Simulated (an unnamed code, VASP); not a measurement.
One calculation of Cu5SnO2, two programs

```
Cu Sn O
1.0
     4.31571    0.00000    0.00000
     0.00000    4.31571    0.00000
     0.00000    0.00000    6.36677
Cu Sn O
5 1 2
Direct
  0.50000 0.00000 0.31400
  0.50000 0.00000 0.68600
  0.00000 0.50000 0.31400
  0.00000 0.50000 0.68600
  0.50000 0.50000 0.50000
  0.00000 0.00000 0.00000
  0.50000 0.00000 0.00000
  0.00000 0.50000 0.00000
```

Alike in both runs: functional PBE; k mesh 8 × 8 × 6; occupations gaussian, width 0.1 eV; no spin polarisation.

The unnamed code relaxed the structure, and its values are those at the end. VASP's run is a single point on that final structure, the one shown.

```csv
,VASP,unnamed code
version,VASP 6.6.1,unnamed code
potentials or method,"VASP PAW PBE potentials, release 64 (Cu, Sn_d, O)","scalar-relativistic, plane waves, PAW"
plane-wave cutoff (eV),520,420
valence electrons in the cell,81,121
```

VASP gave:

* gap on the k mesh at the Fermi level (eV): none
* pressure (GPa): 0.3
* rms of the force components (eV/Å): 0.007

**Question.** Which values does the unnamed code return?

**Answer.** gap on the k mesh at the Fermi level (eV): none; pressure (GPa): 0.0; rms of the force components (eV/Å): 0.001.

A gap of «none» marks a metal or a gap that the smearing closes. With one functional, cell and mesh, what is left measures potentials, basis and numerics. VASP's potentials hold 81 valence electrons a cell and the unnamed code's 121, so a difference there can come from the potentials and not from the codes.

Run times:

- unnamed code: 111 s of wall time on 1 thread of an Intel Xeon Platinum 8488C (Sapphire Rapids), started by `dft run input.yaml --threads 1 --pin off --max-ram 2560MiB --backend cpu --events-out ev --progress --plain --runs-dir out`.

Each time is that of a single run on a shared host, so it is rough. The unnamed code's time covers its whole relaxation, of 4 steps. The unnamed code was a development build. These times show the scale of the cost.
